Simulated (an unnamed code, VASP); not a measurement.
**TiAl3 in VASP and in the unnamed code**

```
Ti Al
1.0
     3.94834    0.00000    0.00000
     0.00000    3.94834    0.00000
     0.00000    0.00000    3.94834
Ti Al
1 3
Direct
  0.00000 0.00000 0.00000
  0.46834 0.50000 0.00000
  0.46834 0.00000 0.50000
  0.96834 0.50000 0.50000
```

Change from the starting cell: all Al atoms moved +0.125 Å, as atom 2 towards its neighbour atom 2 (Al) at 3.948 Å.

Alike in both runs: task single point; functional PBEsol; k mesh 12 × 12 × 12; occupations gaussian, width 0.15 eV; no spin polarisation.

```csv
,VASP,unnamed code
version,VASP 6.6.1,unnamed code
potentials or method,"VASP PAW PBE potentials, release 64 (Ti_sv, Al)","scalar-relativistic, plane waves, PAW"
plane-wave cutoff (eV),520,420
valence electrons in the cell,21,21
```

```csv
,VASP,unnamed code,unnamed code less VASP
gap on the k mesh at the Fermi level (eV),none,none,-
pressure (GPa),0.6,0.6,-0.09
"traceless stress, the component that is largest in VASP (GPa)",0.13,0.14,+0.002
rms of the force components (eV/Å),0.398,0.396,-0.0017
```

VASP's potentials were made for PBE, not for PBEsol. Atom by atom the forces differ by 0.002 eV/Å (rms over components). A gap of «none» marks a metal or a gap that the smearing closes.

Time and hardware:

|  | VASP | unnamed code |
| --- | --- | --- |
| wall time | not given | 7.7 s |
| run on | 1 core | 1 thread |
| processor | AMD EPYC 9R14 (Zen 4) | Intel Xeon 6975P-C (Granite Rapids) |
| launch command | `mpirun -np 1 vasp_std > vasp.out` | `dft run input.yaml --threads 1 --pin off --max-ram 2560MiB --backend cpu --events-out ev --progress --plain --runs-dir out` |

Each time is that of a single run on a shared host, so it is rough. A run may also have computed things that aren't shown. The unnamed code was a development build. These times show the scale of the cost.
